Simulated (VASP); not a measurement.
Here is a VASP 6.6.1 calculation.

The input INCAR:

```
ALGO = Normal ; EDIFF = 1E-6
ENCUT = 600 ; GGA = PE
GGA_COMPAT = F ; ISIF = 2
ISMEAR = 0 ; LASPH = T
LCHARG = T ; LELF = T
LREAL = F ; LVHAR = T
LWAVE = F ; NBANDS = 22
NELM = 120 ; PREC = Accurate
SIGMA = 0.2
```

KPOINTS

```
k-points
0
Gamma
  7 7 7
```

File POSCAR:

```
Ta2F
1.0
    1.5652580850      0.9037021786      5.7682603116
   -1.5652580850      0.9037021786      5.7682603116
    0.0000000000     -1.8074043516      5.7682603125
Ta F
2 1
Direct
    0.2230721361      0.2230721361      0.2230721361
    0.7769278639      0.7769278639      0.7769278639
    0.0000000000      0.0000000000      0.0000000000
```

Potentials or basis: VASP PAW PBE potentials, release 64 (Ta_pv, F).

Command:

```bash
$ cat potpaw_PBE.64/Ta_pv/POTCAR potpaw_PBE.64/F/POTCAR > POTCAR
$ mpirun -np 1 vasp_std > vasp.out
```

Task: What does it give for the largest force?

Result: 0.013 eV/Å.

Task: What does it give for the band gap on the k mesh?

Result: Zero (an odd number of electrons rules out a gap without spin polarisation).

Task: What does it give for the pressure?

Result: 0.1 GPa.

Forces in eV/Å, atoms in the order of the input:
```
Ta   0.000  0.000  0.013
Ta   0.000  0.000 -0.013
F    0.000  0.000  0.000
```

Caveat: spin-orbit coupling is left out, which moves the levels of the heavy elements.

Run time: the PBE single point behind this (3 atoms in its input) took 3.5 min on one MPI rank of Intel Xeon (Emerald Rapids). The host was shared with other jobs, which can slow a run.
